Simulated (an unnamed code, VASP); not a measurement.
# AlGa3N4: VASP beside the unnamed code

The input POSCAR:

```
AlGa3N4
1.0
    4.4716853600      0.0000000000      0.0000000000
    0.0000000000      4.4716853600      0.0000000000
    0.0000000000      0.0000000000      4.4716853600
Al Ga N
1 3 4
Direct
    0.0000000000      0.0000000000      0.0000000000
    0.5000000000      0.5000000000      0.0195675664
    0.5000000000      0.0000000000      0.5000000000
    0.0000000000      0.5000000000      0.5000000000
    0.7557144200      0.7557144200      0.2442855800
    0.7557144200      0.2442855800      0.7557144200
    0.2442855800      0.7557144200      0.7557144200
    0.2442855800      0.2442855800      0.2442855800
```

The input INCAR.step1:

```
SYSTEM = AlGa3N4
PREC     = Accurate       ! precision mode
ENCUT    = 520            ! plane-wave cutoff, eV
ISMEAR   = 0              ! smearing method
SIGMA    = 0.05           ! smearing width, eV
LREAL    = .FALSE.        ! projectors in reciprocal space
LASPH    = .TRUE.         ! aspherical terms in the spheres
NELM     = 80             ! most SCF steps
NBANDS   = 41             ! bands
GGA      = PE             ! functional
ALGO     = Normal         ! electronic algorithm
EDIFF    = 1E-4           ! SCF threshold, eV
LWAVE    = .TRUE.         ! write WAVECAR
LCHARG   = .FALSE.        ! write CHGCAR
```

The input INCAR.step2:

```
SYSTEM = AlGa3N4
PREC     = Accurate       ! precision mode
ENCUT    = 520            ! plane-wave cutoff, eV
EDIFF    = 1E-7           ! SCF threshold, eV
ISMEAR   = 0              ! smearing method
SIGMA    = 0.05           ! smearing width, eV
LREAL    = .FALSE.        ! projectors in reciprocal space
LASPH    = .TRUE.         ! aspherical terms in the spheres
NELM     = 80             ! most SCF steps
ALGO     = Normal         ! electronic algorithm
ISIF     = 2              ! what is computed and relaxed
LWAVE    = .FALSE.        ! write WAVECAR
LCHARG   = .FALSE.        ! write CHGCAR
METAGGA  = R2SCAN         ! meta-GGA
LMIXTAU  = .TRUE.       
NBANDS   = 41             ! bands
ISTART   = 1
```

KPOINTS

```
Automatic mesh
0
G
  6 6 6
  0 0 0
```

Input for the unnamed code:

```yaml
crystal:
  lattice:
    - [4.47168536, 0.0, 0.0]
    - [0.0, 4.47168536, 0.0]
    - [0.0, 0.0, 4.47168536]
  atoms:
    - { symbol: Al, position: [0.0, 0.0, 0.0] }
    - { symbol: Ga, position: [0.5, 0.5, 0.0195675664] }
    - { symbol: Ga, position: [0.5, 0.0, 0.5] }
    - { symbol: Ga, position: [0.0, 0.5, 0.5] }
    - { symbol: "N", position: [0.75571442, 0.75571442, 0.24428558] }
    - { symbol: "N", position: [0.75571442, 0.24428558, 0.75571442] }
    - { symbol: "N", position: [0.24428558, 0.75571442, 0.75571442] }
    - { symbol: "N", position: [0.24428558, 0.24428558, 0.24428558] }
basis:
  ecutwfc: 500
kpoints:
  mp_grid: { grid: [6, 6, 6] }
hamiltonian:
  xc: r2scan
scf:
  occupations: { method: gaussian, width: 0.05 }
output:
  forces: true
  stress: true
  eigenvalues: true
```

Alike in both runs: task single point; functional r2SCAN; k mesh 6 × 6 × 6; occupations gaussian, width 0.05 eV; no spin polarisation.

|  | VASP | unnamed code |
| --- | --- | --- |
| version | VASP 6.6.1 | unnamed code |
| potentials or method | VASP PAW PBE potentials, release 64 (Al, Ga_d, N) | scalar-relativistic, plane waves, PAW |
| plane-wave cutoff (eV) | 520 | 500 |
| valence electrons in the cell | 62 | 62 |

```csv
,VASP,unnamed code,unnamed code less VASP
gap on the k mesh at the Fermi level (eV),2.73,2.73,-0.001
least direct gap on the mesh (eV),2.73,2.73,-0.001
pressure (GPa),0.0,-0.6,-0.65
"traceless stress, the component that is largest in VASP (GPa)",1.28,1.21,-0.067
rms of the force components (eV/Å),0.382,0.374,-0.0080
```

VASP's potentials were made for PBE, not for r2SCAN. Atom by atom the forces differ by 0.034 eV/Å (rms over components).

Time and hardware:

- unnamed code: 21 s of wall time on 2 threads of an Arm Neoverse V2, started by `dft run input.yaml --threads 2 --pin off --max-ram 5120MiB --backend cpu --events-out ev --progress --plain --runs-dir out`.

Each run was timed once on a host shared with other jobs, which can slow it. A run may also have computed things that aren't shown. The unnamed code was a development build.
